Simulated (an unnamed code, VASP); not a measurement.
## Li2O in VASP and in the unnamed code

```
CELL_PARAMETERS angstrom
0.00000 2.32685 2.32685
2.32685 0.00000 2.32685
2.32685 2.32685 0.00000
ATOMIC_POSITIONS crystal
O 0.00000 0.00000 0.00000
Li 0.25000 0.25000 0.25000
Li 0.75000 0.75000 0.75000
```

Alike in both runs: task single point; functional PBE; k mesh 10 × 10 × 10; occupations gaussian, width 0.015 eV; no spin polarisation.

```csv
,VASP,unnamed code
version,VASP 6.6.1,unnamed code
potentials or method,"VASP PAW PBE potentials, release 64 (O, Li_sv)",unnamed-code PAW
plane-wave cutoff (eV),750,420
valence electrons in the cell,12,12
```

VASP gave:

```
gap on the k mesh at the Fermi level (eV) : 4.94
least direct gap on the mesh (eV)         : 5.11
pressure (GPa)                            : -1.7
```

Problem. Estimate the unnamed code's values.

Solution. gap on the k mesh at the Fermi level (eV): 4.95; least direct gap on the mesh (eV): 5.11; pressure (GPa): -1.4.

Time and hardware:

|  | VASP | unnamed code |
| --- | --- | --- |
| wall time | not given | 0.29 s |
| run on | 1 core | 2 threads |
| processor | Intel Xeon 8259CL | Intel Xeon 6975P-C (Granite Rapids) |
| launch command | `mpirun -np 1 vasp_std > vasp.out` | `dft run input.yaml --threads 2 --pin off --max-ram 5632MiB --backend cpu --events-out ev --progress --plain --runs-dir out` |

Each run was timed once on a host shared with other jobs, which can slow it. A run may also have computed things that aren't shown. The unnamed code was a development build.
